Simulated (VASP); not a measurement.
# BaTiO3 (Amm2) in VASP: further runs

BaTiO3 is run at these levels: r2SCAN+U; tasks: single point.

Program: VASP 6.6.1. These are calculated values, not measurements. Logs are shortened: lines on timing, memory, paths and dates and some standing lists are left out, and cuts for length are marked.

**1. The cell of the first run**

Symmetry: Amm2, No. 38, orthorhombic system. The conventional cell has a = 3.995 Å, b = 5.685 Å, c = 5.696 Å, α = 90.00°, β = 90.00°, γ = 90.00°. Within 3.6 Å of Ba (site symmetry mm2) lie 12 O at 2.72 to 2.98 Å and 8 Ti at 3.46 to 3.50 Å. Within 2.5 Å of Ti (site symmetry mm2) lie 6 O at 1.91 to 2.12 Å. O (site symmetry mm2) has 2 Ti at 2.00 Å and 4 Ba at 2.72 to 2.98 Å and 8 O at 2.82 to 2.85 Å within 3.0 Å. O (site symmetry m) has 2 Ti at 1.91 to 2.12 Å within 2.5 Å.

**2. Single point, r2SCAN+U (all Ba atoms moved +0.075 Å, as atom 1 along Cartesian [0 0 1])**

Contents of POSCAR:

```
BaTiO3
1.0
    3.9951440239      0.0000000000      0.0000000000
    0.0000000000      2.8424767275      2.8480072467
    0.0000000000     -2.8424767275      2.8480072467
Ba Ti O
1 1 3
Direct
    0.0000000000      0.0175732026      0.0175732026
    0.5000000000      0.5135753574      0.5135753574
    0.0000000000      0.4947134011      0.4947134011
    0.5000000000      0.4954342955      0.9880908446
    0.5000000000      0.9880908446      0.4954342955
```

Contents of INCAR.step1:

```
  PREC = Accurate
  ENCUT = 520
  ISMEAR = 0
  SIGMA = 0.05
  LREAL = False
  LASPH = True
  NELM = 150
  LMAXMIX = 4
  LDAU = True
  LDAUTYPE = 2
  LDAUL = -1 2 -1
  LDAUU = 0 4 0
  LDAUJ = 0 0 0
  NBANDS = 28
  GGA = PE
  ALGO = Normal
  EDIFF = 1E-4
  LWAVE = True
  LCHARG = False
```

Contents of INCAR.step2:

```
  PREC = Accurate
  ENCUT = 520
  EDIFF = 1E-7
  ISMEAR = 0
  SIGMA = 0.05
  LREAL = False
  LASPH = True
  NELM = 150
  ALGO = Normal
  ISIF = 2
  LWAVE = False
  LCHARG = False
  LMAXMIX = 4
  LDAU = True
  LDAUTYPE = 2
  LDAUL = -1 2 -1
  LDAUU = 0 4 0
  LDAUJ = 0 0 0
  LDAUPRINT = 1
  METAGGA = R2SCAN
  LMIXTAU = True
  NBANDS = 28
  ISTART = 1
```

Contents of KPOINTS:

```
Automatic mesh
0
Gamma
  6 6 6
```

Potentials or basis: VASP PAW PBE potentials, release 64 (Ba_sv, Ti_sv, O).

Launch:

```console
cat potpaw_PBE.64/Ba_sv/POTCAR potpaw_PBE.64/Ti_sv/POTCAR potpaw_PBE.64/O/POTCAR > POTCAR
cp INCAR.step1 INCAR
mpirun -np 1 vasp_std > vasp.out
cp INCAR.step2 INCAR
mpirun -np 1 vasp_std > vasp.out
```

OUTCAR:

```text
PREC = Accurate
   ENCUT = 520
   EDIFF = 1E-7
   ISMEAR = 0
   LREAL = False
   LASPH = True
   NELM = 150
   ISIF = 2
   METAGGA = R2SCAN
   ISTART = 1

 ion  position               nearest neighbor table
   1  0.000  0.018  0.018-   3 2.72   4 2.78   5 2.78   4 2.78   5 2.78   3 2.85   3 2.85   5 2.90
                             4 2.90   5 2.90   4 2.90   3 2.98   2 3.46   2 3.46   2 3.47   2 3.47
   2  0.500  0.514  0.514-   4 1.91   5 1.91   3 2.00   3 2.00   5 2.12   4 2.12   1 3.46   1 3.46
                             1 3.47   1 3.47   1 3.47   1 3.47   1 3.50   1 3.50
   3  0.000  0.495  0.495-   2 2.00   2 2.00   1 2.72   1 2.85   1 2.85   1 2.98
   4  0.500  0.495  0.988-   2 1.91   2 2.12   1 2.78   1 2.78   1 2.90   1 2.90
   5  0.500  0.988  0.495-   2 1.91   2 2.12   1 2.78   1 2.78   1 2.90   1 2.90

  LATTYP: Found a base centered orthorhombic cell.
 ALAT       =     5.6849534550
 B/A-ratio  =     1.0019456691
 C/A-ratio  =     0.7027575609

  Lattice vectors:

 A1 = (   0.0000000000,   2.8424767275,  -2.8480072467)
 A2 = (   0.0000000000,   2.8424767275,   2.8480072467)
 A3 = (   3.9951440239,   0.0000000000,   0.0000000000)

Analysis of symmetry for initial positions (statically):
=====================================================================
 Subroutine PRICEL returns:
 Original cell was already a primitive cell.

 Routine SETGRP: Setting up the symmetry group for a
 base centered orthorhombic supercell.

 Subroutine GETGRP returns: Found  4 space group operations
 (whereof  4 operations were pure point group operations)
 out of a pool of  8 trial point group operations.

The static configuration has the point symmetry C_2v.

Analysis of symmetry for dynamics (positions and initial velocities):
=====================================================================
 Subroutine PRICEL returns:
 Original cell was already a primitive cell.

 Routine SETGRP: Setting up the symmetry group for a
 base centered orthorhombic supercell.

 Subroutine GETGRP returns: Found  4 space group operations
 (whereof  4 operations were pure point group operations)
 out of a pool of  8 trial point group operations.

The dynamic configuration has the point symmetry C_2v.

[... 155 lines left out ...]
  0.0000  0.0000  0.1306  0.0000 -0.0557
  0.0000  0.0000  0.0000  0.0969  0.0000
  0.0000  0.0000 -0.0557  0.0000  0.2042

spin component  2

  0.0978  0.0000  0.0000  0.0000  0.0000
  0.0000  0.2384  0.0000  0.0000  0.0000
  0.0000  0.0000  0.1306  0.0000 -0.0557
  0.0000  0.0000  0.0000  0.0969  0.0000
  0.0000  0.0000 -0.0557  0.0000  0.2042

 occupancies and eigenvectors

  o =  0.0969  v =  0.0000  0.0000 -0.0000  1.0000 -0.0000  0.0000  0.0000  0.0000  0.0000  0.0000      0.0000  0.0000  0.0000  0.0000  0.0000  0.0000  0.0000  0.0000  0.0000  0.0000
  o =  0.0969  v =  0.0000  0.0000  0.0000  0.0000  0.0000  0.0000  0.0000 -0.0000  1.0000 -0.0000      0.0000  0.0000  0.0000  0.0000  0.0000  0.0000  0.0000  0.0000  0.0000  0.0000
  o =  0.0978  v =  1.0000  0.0000  0.0000  0.0000  0.0000  0.0000  0.0000  0.0000  0.0000  0.0000      0.0000  0.0000  0.0000  0.0000  0.0000  0.0000  0.0000  0.0000  0.0000  0.0000
  o =  0.0978  v =  0.0000  0.0000  0.0000  0.0000  0.0000  1.0000  0.0000  0.0000  0.0000  0.0000      0.0000  0.0000  0.0000  0.0000  0.0000  0.0000  0.0000  0.0000  0.0000  0.0000
  o =  0.1006  v =  0.0000  0.0000 -0.8806 -0.0000 -0.4738  0.0000  0.0000  0.0000  0.0000  0.0000      0.0000  0.0000  0.0000  0.0000  0.0000  0.0000  0.0000  0.0000  0.0000  0.0000
  o =  0.1006  v =  0.0000  0.0000  0.0000  0.0000  0.0000  0.0000  0.0000 -0.8806 -0.0000 -0.4738      0.0000  0.0000  0.0000  0.0000  0.0000  0.0000  0.0000  0.0000  0.0000  0.0000
  o =  0.2342  v =  0.0000  0.0000  0.0000  0.0000  0.0000  0.0000  0.0000 -0.4738  0.0000  0.8806      0.0000  0.0000  0.0000  0.0000  0.0000  0.0000  0.0000  0.0000  0.0000  0.0000
  o =  0.2342  v =  0.0000  0.0000 -0.4738  0.0000  0.8806  0.0000  0.0000  0.0000  0.0000  0.0000      0.0000  0.0000  0.0000  0.0000  0.0000  0.0000  0.0000  0.0000  0.0000  0.0000
  o =  0.2384  v =  0.0000  0.0000  0.0000  0.0000  0.0000  0.0000  1.0000  0.0000  0.0000  0.0000      0.0000  0.0000  0.0000  0.0000  0.0000  0.0000  0.0000  0.0000  0.0000  0.0000
  o =  0.2384  v =  0.0000  1.0000  0.0000  0.0000  0.0000  0.0000  0.0000  0.0000  0.0000  0.0000      0.0000  0.0000  0.0000  0.0000  0.0000  0.0000  0.0000  0.0000  0.0000  0.0000

 number of electron      39.9999991 magnetization

 Free energy of the ion-electron system (eV)
  ---------------------------------------------------
  ext. energy  EPLUGINS =         0.00000000
  ---------------------------------------------------
  free energy    TOTEN  =       -71.61748458 eV

  energy without entropy =      -71.61748458  energy(sigma->0) =      -71.61748458

 E-fermi :   3.9485     XC(G=0): -11.8657

 val. band max:        3.5836691827   @ k =   0.5000   0.5000   0.5000
 cond. band min:       6.4264899882   @ k =   0.0000   0.0000   0.0000
 fundamental gap:      2.8428208055
 Fermi energy:         3.9485054266

 k-point     1 :       0.0000    0.0000    0.0000
  band No.  band energies     occupation
      1     -56.2651      2.00000
      2     -31.3916      2.00000
      3     -31.3879      2.00000
      4     -31.3687      2.00000
      5     -21.9050      2.00000
      6     -14.3043      2.00000
[... 733 lines left out ...]
     27      12.3414      0.00000
     28      12.8367      0.00000

 [... further k-points ...]
[... 5 lines left out ...]
  --------------------------------------------------------------------------------------
  -------------------------------------------------------------------------------------
  Total        1.6053165      1.6703882      1.7638619      0.0000000      0.0000000      0.0000000
  in kB       39.7622368     41.3740046     43.6892639      0.0000000      0.0000000      0.0000000
  external PRESSURE =      41.6085018 kB  Pullay stress =       0.0000000 kB

 VOLUME and BASIS-vectors are now :
 -----------------------------------------------------------------------------
  energy-cutoff  :      520.00
  volume of cell :       64.68
      direct lattice vectors                 reciprocal lattice vectors
     3.995144024  0.000000000  0.000000000     0.250303867  0.000000000  0.000000000
     0.000000000  2.842476727  2.848007247     0.000000000  0.175902935  0.175561351
     0.000000000 -2.842476727  2.848007247     0.000000000 -0.175902935  0.175561351

 POSITION                                       TOTAL-FORCE (eV/Angst)
 -----------------------------------------------------------------------------------
      0.00000      0.00000      0.10010         0.000000      0.000000     -0.570570
      1.99757      0.00000      2.92533         0.000000      0.000000     -0.225159
      0.00000      0.00000      2.81789         0.000000      0.000000      0.091099
      1.99757     -1.40036      4.22509         0.000000     -0.271916      0.352315
      1.99757      1.40036      4.22509         0.000000      0.271916      0.352315
 -----------------------------------------------------------------------------------
    total drift:                                0.000000      0.000003      0.010403

  FREE ENERGIE OF THE ION-ELECTRON SYSTEM (eV)
  ---------------------------------------------------
  free  energy   TOTEN  =       -71.6174845813 eV

  energy  without entropy=      -71.6174845813  energy(sigma->0) =      -71.61748458
```

OUTCAR.step1:

```text
PREC = Accurate
   ENCUT = 520
   ISMEAR = 0
   LREAL = False
   LASPH = True
[... 984 lines left out ...]
      1.99757      0.00000      2.92533         0.000000      0.000000     -0.185863
      0.00000      0.00000      2.81789         0.000000      0.000000      0.052514
      1.99757     -1.40036      4.22509         0.000000     -0.281244      0.326759
      1.99757      1.40036      4.22509         0.000000      0.281244      0.326759
 -----------------------------------------------------------------------------------
    total drift:                                0.000000      0.000003     -0.007019

  FREE ENERGIE OF THE ION-ELECTRON SYSTEM (eV)
  ---------------------------------------------------
  free  energy   TOTEN  =       -37.2649300105 eV

  energy  without entropy=      -37.2649300105  energy(sigma->0) =      -37.26493001
```

It took 4.7 min on 1 thread of AMD EPYC 9755, shared host; peak memory 0.2 GiB.

What came out:

- Free energy: -71.6175 eV
- Pressure: 4.2 GPa
- Largest force: 0.571 eV/Å
- Band gap on the k mesh: 2.84 eV (least direct gap 3.16 eV)

Forces in eV/Å, atoms in the order of the input:
```
Ba   0.000  0.000 -0.571
Ti   0.000  0.000 -0.225
O    0.000  0.000  0.091
O    0.000 -0.272  0.352
O    0.000  0.272  0.352
```

Levels at points of the mesh, in eV from the valence-band top:
| k point | band 16 | band 17 | band 18 | band 19 | band 20 | band 21 | band 22 | band 23 | band 24 | band 25 |
| --- | --- | --- | --- | --- | --- | --- | --- | --- | --- | --- |
| (0.00, 0.00, 0.00) | -1.23 | -1.14 | -0.35 | -0.32 | -0.32 | 2.84 | 2.90 | 2.95 | 4.40 | 4.42 |
| (0.50, 0.00, 0.00) | -1.95 | -1.75 | -1.58 | -0.97 | -0.95 | 3.08 | 4.39 | 4.40 | 4.47 | 6.24 |
| (0.00, 0.50, 0.00) | -1.93 | -1.76 | -1.67 | -0.88 | -0.83 | 3.02 | 4.39 | 4.42 | 4.43 | 6.30 |
| (0.50, 0.50, 0.00) | -2.59 | -1.92 | -0.91 | -0.90 | -0.09 | 4.45 | 4.46 | 4.88 | 5.10 | 8.07 |
| (0.00, 0.50, 0.50) | -2.59 | -1.89 | -0.92 | -0.91 | -0.14 | 4.44 | 4.45 | 4.84 | 5.22 | 8.01 |
| (0.50, 0.50, 0.50) | -2.33 | -2.32 | -0.07 | -0.03 | 0.00 | 5.07 | 5.08 | 5.13 | 7.20 | 7.29 |

Eigenvalues of the final occupation matrices:
```tsv
site	spin	trace	eigenvalues
site 2 d	1	0.77	0.10 0.10 0.10 0.23 0.24
site 2 d	2	0.77	0.10 0.10 0.10 0.23 0.24
```

Caveat: the cell differs from its parent crystal (all Ba atoms moved +0.075 Å, as atom 1 along Cartesian [0 0 1]); the cell stands under pressure; the PAW data sets were made with another functional, which shifts forces and pressure a little; spin-orbit coupling is left out, which moves the levels of the heavy elements.

(Continued in part 2 of 2.)
